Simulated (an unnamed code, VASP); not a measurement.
Two plane-wave programs on P

```
P
1.0
     3.49548    0.00000    0.00000
    -1.74774    3.02717    0.00000
     0.00000    0.00000    5.67334
P
2
Direct
  0.33333 0.66667 0.25000
  0.66667 0.33333 0.75000
```

Alike in both runs: task relaxation of cell and atoms; functional PBE; k mesh 6 × 6 × 4; occupations gaussian, width 0.1 eV; no spin polarisation.

|  | VASP | unnamed code |
| --- | --- | --- |
| version | VASP 6.6.1 | unnamed code |
| potentials or method | VASP PAW PBE potentials, release 64 (P), cutoff 600 eV | scalar-relativistic, plane waves, PAW |
| valence electrons in the cell | 10 | 10 |

|  | VASP | unnamed code | unnamed code less VASP |
| --- | --- | --- | --- |
| gap on the k mesh at the Fermi level, each at its own relaxed structure (eV) | none | none | - |
| relaxed volume (Å³/atom) | 14.60 | 14.61 | +0.002 |
| relaxed cell length with the largest relative difference (Å) | 4.605 | 4.605 | +0.0003 |

A gap of «none» marks a metal or a gap that the smearing closes.

Noted on VASP's run: the volume moved by over 15 %.
